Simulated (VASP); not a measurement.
# LaHg in VASP: notebook, part 2 of 2

VASP 6.6.1. The steps go on from the part before.

### 3 Single point, PBE

The input, INCAR:

```
  PREC = Accurate
  ENCUT = 400
  EDIFF = 1E-6
  ISMEAR = 1
  SIGMA = 0.15
  LREAL = F
  LASPH = T
  NELM = 200
  ALGO = Normal
  ISIF = 2
  LWAVE = F
  LCHARG = F
  GGA = PE
  NBANDS = 31
  GGA_COMPAT = F
  LMAXMIX = 6
```

The input, KPOINTS:

```
regular mesh
0
Gamma
  3 3 3
```

The input, POSCAR:

```
LaHg
1.0
    4.9879300000      0.6741410000     -0.2240900000
    0.3068720000      5.5925000000      1.0723940000
   -0.0184910000     -0.2200460000      4.4024170000
Hg La
2 2
Direct
    0.6338414650      0.7334542200      0.8455152315
    0.5609625516      0.0172031980      0.2636482396
    0.9752557403      0.1326718013      0.8009640194
    0.2137044589      0.6078670534      0.3676523717
```

Potentials or basis: VASP PAW PBE potentials, release 64 (Hg, La).

On the command line:

```bash
$ cat potpaw_PBE.64/Hg/POTCAR potpaw_PBE.64/La/POTCAR > POTCAR
$ mpirun -np 1 vasp_std > vasp.out
```

OUTCAR:

```text
PREC = Accurate
   ENCUT = 400
   EDIFF = 1E-6
   ISMEAR = 1
   LREAL = F
   LASPH = T
   NELM = 200
   ISIF = 2
   GGA = PE

 ion  position               nearest neighbor table
   1  0.634  0.733  0.846-   2 2.62   2 2.80   3 3.08   4 3.14   4 3.30   4 3.52   3 3.59   3 3.66
                             4 3.72
   2  0.561  0.017  0.264-   1 2.62   1 2.80   3 3.09   4 3.15   3 3.28   3 3.40   4 3.61   4 3.65

   3  0.975  0.133  0.801-   1 3.08   2 3.09   2 3.28   2 3.40   4 3.52   1 3.59   4 3.60   1 3.66

[... 671 lines left out ...]
  Direction    XX          YY          ZZ          XY          YZ          ZX
  --------------------------------------------------------------------------------------
  -------------------------------------------------------------------------------------
  Total        0.0565626      2.6979899      6.1041948      2.3542025      0.4433858      0.5164079
  in kB        0.7364738     35.1292008     79.4797201     30.6529139      5.7731090      6.7238937
  external PRESSURE =      38.4484649 kB  Pullay stress =       0.0000000 kB

 VOLUME and BASIS-vectors are now :
 -----------------------------------------------------------------------------
  energy-cutoff  :      400.00
  volume of cell :      123.05
      direct lattice vectors                 reciprocal lattice vectors
     4.987930000  0.674141000 -0.224090000     0.202002722 -0.011140227  0.000291628
     0.306872000  5.592500000  1.072394000    -0.023718268  0.178421396  0.008818415
    -0.018491000 -0.220046000  4.402417000     0.016059841 -0.044029098  0.225014699

 POSITION                                       TOTAL-FORCE (eV/Angst)
 -----------------------------------------------------------------------------------
      3.37100      4.34309      4.36682         0.491830     -2.138491     -0.886547
      2.79845      0.41636      1.05343        -0.668246      1.913982      1.396389
      4.89041      1.22318      3.44991         0.558229      0.746478     -0.125188
      1.24568      3.46266      2.22254        -0.381812     -0.521969     -0.384654
 -----------------------------------------------------------------------------------
    total drift:                                0.000732     -0.001603     -0.000686

  FREE ENERGIE OF THE ION-ELECTRON SYSTEM (eV)
  ---------------------------------------------------
  free  energy   TOTEN  =       -10.8404269898 eV

  energy  without entropy=      -10.8440194539  energy(sigma->0) =      -10.84162448
```

OSZICAR:

```text
N       E                     dE             d eps       ncg     rms          rms(c)
DAV:   1     0.464701516360E+03    0.46470E+03   -0.15215E+04   876   0.175E+03
DAV:   2     0.101609529262E+03   -0.36309E+03   -0.33505E+03  1044   0.315E+02
DAV:   3    -0.309005938880E+00   -0.10192E+03   -0.99587E+02  1292   0.161E+02
DAV:   4    -0.111754910659E+02   -0.10866E+02   -0.10557E+02  1608   0.627E+01
DAV:   5    -0.120157379391E+02   -0.84025E+00   -0.81907E+00  1552   0.156E+01    0.766E+00
DAV:   6    -0.108206946906E+02    0.11950E+01   -0.91034E+00  1600   0.195E+01    0.622E+00
DAV:   7    -0.108443240161E+02   -0.23629E-01   -0.69882E-01  1520   0.695E+00    0.355E+00
DAV:   8    -0.108396328567E+02    0.46912E-02   -0.15834E-01  1648   0.258E+00    0.403E-01
DAV:   9    -0.108399729523E+02   -0.34010E-03   -0.11050E-02  1528   0.768E-01    0.204E-01
DAV:  10    -0.108404024796E+02   -0.42953E-03   -0.30985E-03  1704   0.353E-01    0.928E-02
DAV:  11    -0.108404294886E+02   -0.27009E-04   -0.31747E-04  1408   0.113E-01    0.296E-02
DAV:  12    -0.108404274996E+02    0.19890E-05   -0.45069E-05  1616   0.529E-02    0.915E-03
DAV:  13    -0.108404269898E+02    0.50978E-06   -0.45361E-06  1216   0.147E-02
   1 F= -.10840427E+02 E0= -.10841624E+02  d E =0.359246E-02
```

stdout:

```text
POSCAR found type information on POSCAR HgLa
 POSCAR found :  2 types and       4 ions
 scaLAPACK will be used
 LDA part: xc-table for (Slater+PW92), standard interpolation
 POSCAR, INCAR and KPOINTS ok, starting setup
 FFT: planning ... GRIDC
 FFT: planning ... GRID_SOFT
 FFT: planning ... GRID
 WAVECAR not read
 entering main loop
```

It took 45 s on 1 thread of Intel Xeon 8481C, shared host; peak memory 0.21 GiB.

What came out:

```
Free energy            : -10.8404 eV
Pressure               : 3.8 GPa
Largest force          : 2.462 eV/Å
Band gap on the k mesh : zero (bands 23 and 24 overlap by 0.34 eV)
```

Forces in eV/Å, atoms in the order of the input:
```
Hg   0.492 -2.138 -0.887
Hg  -0.668  1.914  1.396
La   0.558  0.746 -0.125
La  -0.382 -0.522 -0.385
```

Stress tensor (GPa, compression positive):
```
0.07 3.07 0.67
3.07 3.51 0.58
0.67 0.58 7.95
```

Levels at points of the mesh, in eV from the Fermi level:
```csv
k point,band 19,band 20,band 21,band 22,band 23,band 24,band 25,band 26,band 27,band 28
"(0.00, 0.00, 0.00)",-6.51,-3.10,-0.56,-0.46,0.21,0.38,0.45,0.96,1.26,1.38
```

Caveat: the k points lie up to 0.48 Å⁻¹ apart; spin-orbit coupling is left out, which moves the levels of the heavy elements.

### 4 Single point, PBE

The input, INCAR:

```
SYSTEM = LaHg
ALGO = Normal
EDIFF = 1E-6
ENCUT = 400
GGA = PE
GGA_COMPAT = .False.
ISIF = 2
ISMEAR = 1
LASPH = .True.
LCHARG = .True.
LELF = .True.
LMAXMIX = 6
LREAL = .False.
LVHAR = .True.
LWAVE = .False.
NBANDS = 31
NELM = 200
PREC = Accurate
SIGMA = 0.15
```

The input, KPOINTS:

```
k-points
0
Gamma
  3 3 3
  0 0 0
```

The input, POSCAR:

```
LaHg
1.0
    4.9879300000      0.6741410000     -0.2240900000
    0.3068720000      5.5925000000      1.0723940000
   -0.0184910000     -0.2200460000      4.4024170000
Hg La
2 2
Direct
    0.6514365202      0.7170808528      0.8520251957
    0.5417851999      0.0434143927      0.2492733676
    0.9809706005      0.1391297620      0.7995087198
    0.2102744575      0.5872021911      0.3804653890
```

On the command line:

```bash
$ cat potpaw_PBE.64/Hg/POTCAR potpaw_PBE.64/La/POTCAR > POTCAR
$ mpirun -np 1 vasp_std > vasp.out
```

Wall time 42 s (1 thread of Intel Xeon (Emerald Rapids), shared host); peak memory 0.21 GiB.

The run converged. Its results:

```
Free energy            : -11.2604 eV
Pressure               : 1.4 GPa
Largest force          : 1.470 eV/Å
Band gap on the k mesh : zero (bands 23 and 24 overlap by 0.28 eV)
```

Forces on the atoms (eV/Å):
```
Hg   0.333 -1.246 -0.567
Hg  -0.503  0.922  1.029
La   0.144  0.311 -0.068
La   0.026  0.013 -0.394
```

Stress tensor (GPa, compression positive):
```
-0.55  1.69  0.63
 1.69  1.95  0.35
 0.63  0.35  2.92
```

Levels at points of the mesh, in eV from the Fermi level:
```tsv
k point	band 19	band 20	band 21	band 22	band 23	band 24	band 25	band 26	band 27	band 28
(0.00, 0.00, 0.00)	-6.40	-3.26	-0.44	-0.28	0.11	0.28	0.49	1.01	1.27	1.34
```

Caveat: the k points lie up to 0.48 Å⁻¹ apart; spin-orbit coupling is left out, which moves the levels of the heavy elements.

### 5 Overview

| cell | gap on the mesh (eV) | pressure (GPa) | largest force (eV/Å) |
| --- | --- | --- | --- |
| as given, atomic positions A | none | 2.9 | 2.26 |
| as given, atomic positions B | none | 3.8 | 2.46 |
| as given, atomic positions C | none | 1.4 | 1.47 |

Alike in all rows: task single point; level PBE; potentials or basis VASP PAW PBE potentials, release 64 (Hg, La); no spin polarisation; k mesh 3 × 3 × 3; cutoff (eV) 400; smearing methfessel-paxton 0.15 eV.

Caveats: all runs use coarse meshes; spin-orbit coupling is left out, which moves the levels of the heavy elements.

Absolute energies hang on the potentials; compare differences alone.
